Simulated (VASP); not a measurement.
# Ti3H in VASP: notebook

The runs below take Ti3H through single point, with PBE.

Everything below comes from runs of VASP 6.6.1. Logs are shortened: lines on timing, memory, paths and dates and some standing lists are left out, and cuts for length are marked.

## 1. The cell of the first run

The cell holds a slab with vacuum, 4 atoms: a = 2.908 Å, b = 2.908 Å, c = 19.306 Å, α = 90.00°, β = 90.00°, γ = 90.00°.

## 2. Single point, PBE

The input, INCAR:

```
SYSTEM = Ti3H
  PREC = Accurate
  ENCUT = 400
  EDIFF = 1E-6
  ISMEAR = 0
  SIGMA = 0.1
  LREAL = .FALSE.
  LASPH = .TRUE.
  NELM = 120
  ALGO = Normal
  ISIF = 2
  LWAVE = .FALSE.
  LCHARG = .FALSE.
  LDIPOL = .TRUE.
  IDIPOL = 3
  DIPOL = 0.5 0.5 0.342
  GGA = PE
  NBANDS = 26
  GGA_COMPAT = .FALSE.
  NELMDL = -8
```

The input, KPOINTS:

```
Automatic mesh
0
G
  9 9 1
  0 0 0
```

The input, POSCAR:

```
Ti3H
1.0
    2.9075446922      0.0000000000      0.0000000000
    0.0000000000      2.9075446922      0.0000000000
    0.0000000000      0.0000000000     19.3059825228
Ti H
3 1
Direct
    0.5000000000      0.5000000000      0.2071896623
    0.0000000000      0.0000000000      0.3057583538
    0.5000000000      0.5000000000      0.4043297208
    0.8333333333      1.0000000000      0.4504075764
```

Potentials or basis: VASP PAW PBE potentials, release 64 (Ti_sv, H).

Run with:

```bash
> cat potpaw_PBE.64/Ti_sv/POTCAR potpaw_PBE.64/H/POTCAR > POTCAR
> mpirun -np 1 vasp_std > vasp.out
```

OUTCAR:

```text
SYSTEM = Ti3H
   PREC = Accurate
   ENCUT = 400
   EDIFF = 1E-6
   ISMEAR = 0
   LREAL = .FALSE.
   LASPH = .TRUE.
   NELM = 120
   ISIF = 2
   GGA = PE
   NELMDL = -8

 ion  position               nearest neighbor table
   1  0.500  0.500  0.207-   2 2.80   2 2.80   2 2.80   2 2.80
   2  0.000  0.000  0.306-   1 2.80   1 2.80   1 2.80   1 2.80   3 2.80   3 2.80   3 2.80   3 2.80

   3  0.500  0.500  0.404-   2 2.80   2 2.80   2 2.80   2 2.80
   4  0.833  0.000  0.450-

  LATTYP: Found a simple tetragonal cell.
 ALAT       =     2.9075446922
 C/A-ratio  =     6.6399607114

  Lattice vectors:

 A1 = (   2.9075446922,   0.0000000000,   0.0000000000)
 A2 = (   0.0000000000,   2.9075446922,   0.0000000000)
 A3 = (   0.0000000000,   0.0000000000,  19.3059825228)

Analysis of symmetry for initial positions (statically):
=====================================================================
 Subroutine PRICEL returns:
 Original cell was already a primitive cell.

 Routine SETGRP: Setting up the symmetry group for a
 simple tetragonal supercell.

 Subroutine GETGRP returns: Found  2 space group operations
 (whereof  2 operations were pure point group operations)
 out of a pool of 16 trial point group operations.

The static configuration has the point symmetry C_1h.

Analysis of symmetry for dynamics (positions and initial velocities):
=====================================================================
 Subroutine PRICEL returns:
 Original cell was already a primitive cell.

 Routine SETGRP: Setting up the symmetry group for a
 simple tetragonal supercell.

 Subroutine GETGRP returns: Found  2 space group operations
 (whereof  2 operations were pure point group operations)
 out of a pool of 16 trial point group operations.

The dynamic configuration has the point symmetry C_1h.

 Subroutine INISYM returns: Found  2 space group operations
 (whereof  2 operations are pure point group operations),
 and found     1 'primitive' translations

----------------------------------------------------------------------------------------

                                     Primitive cell

  volume of cell :     163.2092

  direct lattice vectors                    reciprocal lattice vectors
     2.907544692  0.000000000  0.000000000     0.343932804  0.000000000  0.000000000
     0.000000000  2.907544692  0.000000000     0.000000000  0.343932804  0.000000000
     0.000000000  0.000000000 19.305982523     0.000000000  0.000000000  0.051797416

  length of vectors
     2.907544692  2.907544692 19.305982523     0.343932804  0.343932804  0.051797416

  position of ions in fractional coordinates (direct lattice)
     0.500000000  0.500000000  0.207189662
     0.000000000  0.000000000  0.305758354
     0.500000000  0.500000000  0.404329721
     0.833333333  0.000000000  0.450407576

  ion indices of the primitive-cell ions
   primitive index   ion index
                 1           1
                 2           2
                 3           3
                 4           4

----------------------------------------------------------------------------------------

 KPOINTS: Automatic mesh

Automatic generation of k-mesh.
 Grid dimensions read from file:
 generate k-points for:    9    9    1

 Generating k-lattice:

  Cartesian coordinates                     Fractional coordinates (reciprocal lattice)
     0.038214756  0.000000000  0.000000000     0.111111111  0.000000000  0.000000000
     0.000000000  0.038214756  0.000000000     0.000000000  0.111111111  0.000000000
     0.000000000  0.000000000  0.051797416     0.000000000  0.000000000  1.000000000

  Length of vectors
     0.038214756  0.038214756  0.051797416

  Shift w.r.t. Gamma in fractional coordinates (k-lattice)
     0.000000000  0.000000000  0.000000000

 Subroutine IBZKPT returns following result:
 ===========================================

 Found     25 irreducible k-points:

 Following reciprocal coordinates:
            Coordinates               Weight
  0.000000  0.000000  0.000000      1.000000
  0.111111  0.000000  0.000000      2.000000
  0.000000  0.111111  0.000000      2.000000
  0.222222  0.000000  0.000000      2.000000
  0.000000  0.222222  0.000000      2.000000
  0.333333  0.000000  0.000000      2.000000
[... 16 lines left out ...]
  0.444444  0.333333  0.000000      4.000000
 -0.333333  0.444444  0.000000      4.000000
   k-points           NKPTS =     25   k-points in BZ     NKDIM =     25   number of bands    NBANDS=     26
   number of dos      NEDOS =    301   number of ions     NIONS =      4
   total plane-waves  NPLWV =  50400
   dimension x,y,z NGX =    20 NGY =   20 NGZ =  126
   dimension x,y,z NGXF=    40 NGYF=   40 NGZF=  252
   ions per type =               3   1
   NGX,Y,Z   is equivalent  to a cutoff of  11.44, 11.44, 10.85 a.u.
   NGXF,Y,Z  is equivalent  to a cutoff of  22.87, 22.87, 21.70 a.u.
 SYSTEM =  Ti3H
   PREC   = accura    normal or accurate (medium, high low for compatibility)
   ISTART =      0    job   : 0-new  1-cont  2-samecut
   ICHARG =      2    charge: 1-file 2-atom 10-const
   ISPIN  =      1    spin polarized calculation?
   LNONCOLLINEAR =      F non collinear calculations
   LSORBIT =      F    spin-orbit coupling
   LASPH  =      T    aspherical Exc in radial PAW
   ENCUT  =  400.0 eV  29.40 Ry    5.42 a.u.   4.74  4.74 31.48*2*pi/ulx,y,z
   NELM   =    120;   NELMIN=  2; NELMDL= -8     # of ELM steps
   EDIFF  = 0.1E-05   stopping-criterion for ELM
   LREAL  =      F    real-space projection
   EDIFFG = 0.1E-04   stopping-criterion for IOM
   NSW    =      0    number of steps for IOM
   IBRION =     -1    ionic relax: 0-MD 1-quasi-New 2-CG
   NFREE  =      0    steps in history (QN), initial steepest desc. (CG)
   ISIF   =      2    stress and relaxation
   ISYM   =      2    0-nonsym 1-usesym 2-fastsym
   POTIM  = 0.5000    time-step for ionic-motion
   TEBEG  =    0.0;   TEEND  =   0.0 temperature during run
   PSTRESS=    0.0 pullay stress
   NELECT =      37.0000    total number of electrons
   NUPDOWN=      -1.0000    fix difference up-down
   EMIN   =  10.00;   EMAX   =-10.00  energy-range for DOS
   EFERMI =   0.00;   METHOD = LEGACY
   ISMEAR =     0;   SIGMA  =   0.10  broadening in eV -4-tet -1-fermi 0-gaus
   EFERMI_NEDOS =   21; number of points for ismear=-14 and -15
   IALGO  =     38    algorithm
   IMIX   =      4    mixing-type and parameters
     AMIX     =   0.40;   BMIX     =  1.00
     AMIX_MAG =   1.60;   BMIX_MAG =  1.00
  volume/ion in A,a.u.               =      40.80       275.35
  Fermi-wavevector in a.u.,A,eV,Ry     =   0.998222  1.886366 13.557489  0.996447
  Thomas-Fermi vector in A             =   2.130431
   LORBIT       =      0    0 simple, 1 ext, 2 COOP (PROOUT), +10 PAW based schemes
   GGA     = PE    functional components
   LHFCALC =     F    Hartree Fock is set to
   AEXX    =    0.0000 exact exchange contribution
   IVDW    =     0    specifies the selected vdW correction
   LEPSILON=     F    determine dielectric tensor
   LRPA    =     F    only Hartree local field effects (RPA)
 non-spin polarized calculation
 Gauss-broadening in eV      SIGMA  =   0.10
  energy-cutoff  :      400.00
  volume of cell :      163.21
 maximum number of plane-waves:      2987
   NGX =  9   NGY =  9   NGZ = 63

 dipolmoment           0.000000      0.000000     -0.211751 electrons x Angstroem

 number of electron      37.0000023 magnetization

 dipolmoment           0.000000      0.000000      0.017806 electrons x Angstroem

 Free energy of the ion-electron system (eV)
  ---------------------------------------------------
  ext. energy  EPLUGINS =         0.00000000
  ---------------------------------------------------
  free energy    TOTEN  =       -25.63271612 eV

  energy without entropy =      -25.60057649  energy(sigma->0) =      -25.61664630

 E-fermi :   0.2256     XC(G=0):  -4.7926

 val. band max:        0.2106923081   @ k =   0.0000   0.0000   0.0000
 cond. band min:       0.2266781345   @ k =   0.0000   0.3333   0.0000
 fundamental gap:      0.0159858264
 Fermi energy:         0.2255916385

 k-point     1 :       0.0000    0.0000    0.0000
  band No.  band energies     occupation
      1     -56.6478      2.00000
      2     -56.5562      2.00000
      3     -56.2398      2.00000
      4     -33.0438      2.00000
      5     -32.9138      2.00000
      6     -32.7766      2.00000
[... 18 lines left out ...]
     25       2.4415      0.00000
     26       2.6038      0.00000

 k-point     2 :       0.1111    0.0000    0.0000
  band No.  band energies     occupation
      1     -56.6415      2.00000
      2     -56.5503      2.00000
      3     -56.2373      2.00000
      4     -33.0326      2.00000
      5     -32.9271      2.00000
      6     -32.8179      2.00000
[... 18 lines left out ...]
     25       2.1002      0.00000
     26       2.5706      0.00000

 k-point     3 :       0.0000    0.1111    0.0000
  band No.  band energies     occupation
      1     -56.6414      2.00000
      2     -56.5503      2.00000
      3     -56.2373      2.00000
      4     -33.0315      2.00000
      5     -32.9260      2.00000
      6     -32.7773      2.00000
[... 18 lines left out ...]
     25       2.0920      0.00000
     26       2.5823      0.00000

 k-point     4 :       0.2222    0.0000    0.0000
  band No.  band energies     occupation
      1     -56.6257      2.00000
      2     -56.5351      2.00000
      3     -56.2312      2.00000
      4     -33.0254      2.00000
      5     -32.9657      2.00000
      6     -32.9031      2.00000
[... 18 lines left out ...]
     25       2.0240      0.00000
     26       2.3066      0.00000

 k-point     5 :       0.0000    0.2222    0.0000
  band No.  band energies     occupation
      1     -56.6254      2.00000
      2     -56.5351      2.00000
      3     -56.2312      2.00000
      4     -33.0129      2.00000
      5     -32.9638      2.00000
      6     -32.8769      2.00000
[... 18 lines left out ...]
     25       2.0264      0.00000
     26       2.2589      0.00000

 k-point     6 :       0.3333    0.0000    0.0000
  band No.  band energies     occupation
      1     -56.6077      2.00000
      2     -56.5173      2.00000
      3     -56.2246      2.00000
      4     -33.1051      2.00000
      5     -33.0165      2.00000
      6     -32.9248      2.00000
[... 427 lines left out ...]
 k-point    21 :      -0.2222    0.4444    0.0000
  band No.  band energies     occupation
      1     -56.5786      2.00000
      2     -56.4891      2.00000
      3     -56.2043      2.00000
      4     -33.1037      2.00000
      5     -33.0150      2.00000
      6     -32.9592      2.00000
[... 18 lines left out ...]
     25       2.5746      0.00000
     26       2.6496      0.00000

 k-point    22 :       0.3333    0.3333    0.0000
  band No.  band energies     occupation
      1     -56.5746      2.00000
      2     -56.4852      2.00000
      3     -56.1985      2.00000
      4     -33.0477      2.00000
      5     -33.0091      2.00000
      6     -32.9414      2.00000
[... 18 lines left out ...]
     25       2.4073      0.00000
     26       3.0312      0.00000

 k-point    23 :       0.4444    0.3333    0.0000
  band No.  band energies     occupation
      1     -56.5649      2.00000
      2     -56.4755      2.00000
      3     -56.1908      2.00000
      4     -33.1187      2.00000
      5     -33.0244      2.00000
      6     -32.9431      2.00000
[... 18 lines left out ...]
     25       2.7726      0.00000
     26       3.1813      0.00000

 k-point    24 :      -0.3333    0.4444    0.0000
  band No.  band energies     occupation
      1     -56.5647      2.00000
      2     -56.4755      2.00000
      3     -56.1908      2.00000
      4     -33.0840      2.00000
      5     -33.0511      2.00000
      6     -32.9473      2.00000
[... 18 lines left out ...]
     25       2.7875      0.00000
     26       3.1386      0.00000

 [... further k-points ...]

------------------------ aborting loop because EDIFF is reached ----------------------------------------

 vacuum level on the upper side and lower side of the slab       (xc-potential included)        -0.039        -0.436

  FORCE on cell =-STRESS in cart. coord.  units (eV):
  Direction    XX          YY          ZZ          XY          YZ          ZX
  --------------------------------------------------------------------------------------
  -------------------------------------------------------------------------------------
  Total       -1.7060778     -1.8027020      0.7139238      0.0000000      0.0000000      0.4442475
  in kB      -16.7480672    -17.6965989      7.0083818      0.0000000      0.0000000      4.3610480
  external PRESSURE =      -9.1454281 kB  Pullay stress =       0.0000000 kB

 VOLUME and BASIS-vectors are now :
 -----------------------------------------------------------------------------
  energy-cutoff  :      400.00
  volume of cell :      163.21
      direct lattice vectors                 reciprocal lattice vectors
     2.907544692  0.000000000  0.000000000     0.343932804  0.000000000  0.000000000
     0.000000000  2.907544692  0.000000000     0.000000000  0.343932804  0.000000000
     0.000000000  0.000000000 19.305982523     0.000000000  0.000000000  0.051797416

 POSITION                                       TOTAL-FORCE (eV/Angst)
 -----------------------------------------------------------------------------------
      1.45377      1.45377      4.00000         0.007319      0.000000      0.123693
      0.00000      0.00000      5.90297        -0.006791      0.000000     -0.788611
      1.45377      1.45377      7.80598        -0.521395      0.000000      0.640114
      2.42295      0.00000      8.69556         0.520866      0.000000      0.024804
 -----------------------------------------------------------------------------------
    total drift:                               -0.000021      0.000000      0.000396

  FREE ENERGIE OF THE ION-ELECTRON SYSTEM (eV)
  ---------------------------------------------------
  free  energy   TOTEN  =       -25.6327161157 eV

  energy  without entropy=      -25.6005764892  energy(sigma->0) =      -25.61664630

 vacuum level on the upper side and lower side of the slab         4.093         3.655
```

Run time: 1.8 min. Hardware: 1 thread of Intel Xeon 8481C, shared host; peak memory 0.24 GiB.

What came out:

```yaml
Free_energy: -25.6327 eV
Largest_force: 0.826 eV/Å
Band_gap_on_the_k_mesh: zero (an odd number of electrons rules out a gap without spin polarisation)
```

Forces on the atoms (eV/Å):
```
Ti   0.007  0.000  0.124
Ti  -0.007  0.000 -0.789
Ti  -0.521  0.000  0.640
H    0.521  0.000  0.025
```

Levels at points of the mesh, in eV from the Fermi level:
```tsv
k point	band 14	band 15	band 16	band 17	band 18	band 19	band 20	band 21	band 22	band 23
(0.00, 0.00, 0.00)	-4.74	-2.90	-1.73	-0.97	-0.71	-0.01	0.66	1.01	1.01	1.85
```

[end of part 1 of 2]

The gap in the log of VASP goes by the Fermi energy; the results here count the filled bands.